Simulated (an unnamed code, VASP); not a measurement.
# NaCaI3: VASP beside the unnamed code

File POSCAR:

```
NaCaI3
1.0
    6.0640157545      0.0000000000      0.0000000000
    0.0000000000      6.0640157545      0.0000000000
    0.0000000000      0.0000000000      6.0640157545
Na Ca I
1 1 3
Direct
    0.0000000000      0.0000000000      0.0000000000
    0.5000000000      0.5000000000      0.5000000000
    0.5000000000      0.5000000000      0.0000000000
    0.5000000000      0.0000000000      0.5000000000
    0.0000000000      0.5000000000      0.5000000000
```

File INCAR.step1:

```
SYSTEM = NaCaI3
PREC = Accurate
ENCUT = 520
ISMEAR = 0
SIGMA = 0.01
LREAL = .False.
LASPH = .True.
NELM = 60
NBANDS = 27
GGA = PE
ALGO = Normal
EDIFF = 1E-4
LWAVE = .True.
LCHARG = .False.
```

INCAR.step2

```
SYSTEM = NaCaI3
PREC = Accurate
ENCUT = 520
EDIFF = 1E-7
ISMEAR = 0
SIGMA = 0.01
LREAL = .False.
LASPH = .True.
NELM = 60
ALGO = Normal
ISIF = 2
LWAVE = .False.
LCHARG = .False.
METAGGA = R2SCAN
LMIXTAU = .True.
NBANDS = 27
ISTART = 1
```

File KPOINTS:

```
regular mesh
0
Gamma
  4 4 4
  0 0 0
```

Input for the unnamed code:

```yaml
crystal:
  lattice:
    - [6.0640157545, 0.0, 0.0]
    - [0.0, 6.0640157545, 0.0]
    - [0.0, 0.0, 6.0640157545]
  atoms:
    - { symbol: Na, position: [0.0, 0.0, 0.0] }
    - { symbol: Ca, position: [0.5, 0.5, 0.5] }
    - { symbol: I, position: [0.5, 0.5, 0.0] }
    - { symbol: I, position: [0.5, 0.0, 0.5] }
    - { symbol: I, position: [0.0, 0.5, 0.5] }
kpoints:
  mp_grid: { grid: [4, 4, 4] }
hamiltonian:
  xc: r2scan
scf:
  occupations: { method: fixed }
  n_extra_bands: 5
output:
  forces: true
  stress: true
  eigenvalues: true
```

Alike in both runs: task single point; functional r2SCAN; k mesh 4 × 4 × 4; no spin polarisation.

|  | VASP | unnamed code |
| --- | --- | --- |
| version | VASP 6.6.1 | unnamed code |
| potentials or method | VASP PAW PBE potentials, release 64 (Na_pv, Ca_sv, I) | plane waves, PAW |
| plane-wave cutoff (eV) | 520 | 500 |
| occupations | gaussian, width 0.01 eV | fixed |
| valence electrons in the cell | 38 | 70 |

The unnamed code gave:

| Quantity | Value |
| --- | --- |
| gap on the k mesh at the Fermi level (eV) | 3.06 |
| pressure (GPa) | 0.5 |

Estimate VASP's values.

gap on the k mesh at the Fermi level (eV): 3.06; pressure (GPa): 0.6.

VASP's potentials were made for PBE, not for r2SCAN. VASP's potentials hold 38 valence electrons a cell and the unnamed code's 70, so a difference there can come from the potentials and not from the codes.

Neither program's run includes spin-orbit coupling.

Time and hardware:

|  | VASP | unnamed code |
| --- | --- | --- |
| wall time | not given | 5.6 s |
| run on | 1 core | 2 threads |
| processor | Intel Xeon 6975P-C (Granite Rapids) | Arm Neoverse V2 |
| launch command | `mpirun -np 1 vasp_std > vasp.out` | `dft run input.yaml --threads 2 --pin off --max-ram 3686MiB --backend cpu --events-out ev --progress --plain --runs-dir out` |

Each time is that of a single run on a shared host, so it is rough. A time includes anything else that the run computed. The unnamed code was a development build.
